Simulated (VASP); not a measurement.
Runs of VASP 6.6.1 on Te. The structure is that of space group Fd-3m (No. 227), or close to it. The cells are those of the table. This isn't the form of Te at room conditions, which is trigonal, of chains.

| spin | cell | cutoff (eV) | smearing | gap on the mesh (eV) | pressure (GPa) |
| --- | --- | --- | --- | --- | --- |
| off | a = 4.162 Å, angles 60.0°, 2 atoms | 520 | fermi-dirac 0.1 eV | none | (b) |
| off | a = 4.991 Å, angles 60.0°, 2 atoms | 520 | fermi-dirac 0.1 eV | none | 0.1 |
| collinear, zero start | a = 3.767 Å, angles 60.0°, 2 atoms | 500 | tetrahedron | none | (a) |
| off | a = 4.782 Å, angles 60.0°, 2 atoms | 520 | fermi-dirac 0.1 eV | none | 5.2 |
| off | a = 3.767 Å, angles 60.0°, 2 atoms | 520 | fermi-dirac 0.1 eV | none | 157.4 |

Alike in all rows: task single point; level PBEsol; potentials or basis VASP PAW PBE potentials, release 64 (Te); k mesh 10 × 10 × 10.

Task: Fill in the values left out.

Result: (a) 157.9; (b) 53.5.

Caveats: the PAW data sets were made with another functional, which shifts forces and pressure a little; spin-orbit coupling is left out, which moves the levels of the heavy elements; the cell stands under pressure (at least some runs); tetrahedron occupations give inexact forces and stress in metals (at least some runs).

A k mesh can miss the band edges, and the runs leave out spin-orbit coupling on Te.

A gap of «none» marks levels without a gap at the run's occupations.

Timing: 5 timed runs behind this (PBEsol single point; inputs of 2 atoms) needed 13 to 36 s of wall time each (median 22 s), on one MPI rank of Intel Xeon (Emerald Rapids) or Intel Xeon Platinum 8488C (Sapphire Rapids). Launch command: `mpirun -np 1 vasp_std > vasp.out`. The hosts were shared, so the times are rough.
